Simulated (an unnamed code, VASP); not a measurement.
# One calculation of ZnS, two programs

```
Zn S
1.0
     0.00000    2.70200    2.70200
     2.70200    0.00000    2.70200
     2.70200    2.70200    0.00000
Zn S
1 1
Direct
  0.75000 0.75000 0.75000
  0.00000 0.00000 0.00000
```

Alike in both runs: task relaxation of cell and atoms; functional HSE06; k mesh 5 × 5 × 5; occupations fermi-dirac, width 0.05 eV; no spin polarisation.

|  | VASP | unnamed code |
| --- | --- | --- |
| version | VASP 6.6.1 | unnamed code |
| potentials or method | VASP PAW PBE potentials, release 64 (Zn, S) | unnamed-code PAW |
| plane-wave cutoff (eV) | 600 | 420 |
| valence electrons in the cell | 18 | 18 |

VASP gave:

```
gap on the k mesh at the Fermi level, each at its own relaxed structure (eV)  : 3.27
relaxed volume (Å³/atom)                                                      : 19.98
relaxed length of the cell vector where the two differ most in proportion (Å) : 3.838
```

Estimate the unnamed code's values.

gap on the k mesh at the Fermi level, each at its own relaxed structure (eV): 3.28; relaxed volume (Å³/atom): 19.98; relaxed length of the cell vector where the two differ most in proportion (Å): 3.837.

Noted on the unnamed code's run: odd divisions of the mesh miss points on the zone boundary, where band edges often lie, so the gap on the mesh can be too wide; the plane-wave basis is chosen anew once the cell has moved, so the energies of steps on either side of that aren't comparable.

Time and hardware:

|  | VASP | unnamed code |
| --- | --- | --- |
| wall time | not given | 51 s |
| run on | 1 core | 2 threads |
| processor | AMD EPYC 9R45 (Zen 5) | Intel Xeon at 2.7 GHz |
| launch command | `mpirun -np 1 vasp_std > vasp.out` | `dft run input.yaml --threads 2 --pin off --max-ram 5632MiB --backend cpu --events-out ev --progress --plain --runs-dir out` |

Each run was timed once on a host shared with other jobs, which can slow it. The unnamed code's time covers its whole relaxation, of 4 steps. The unnamed code was a development build. These times show the scale of the cost.
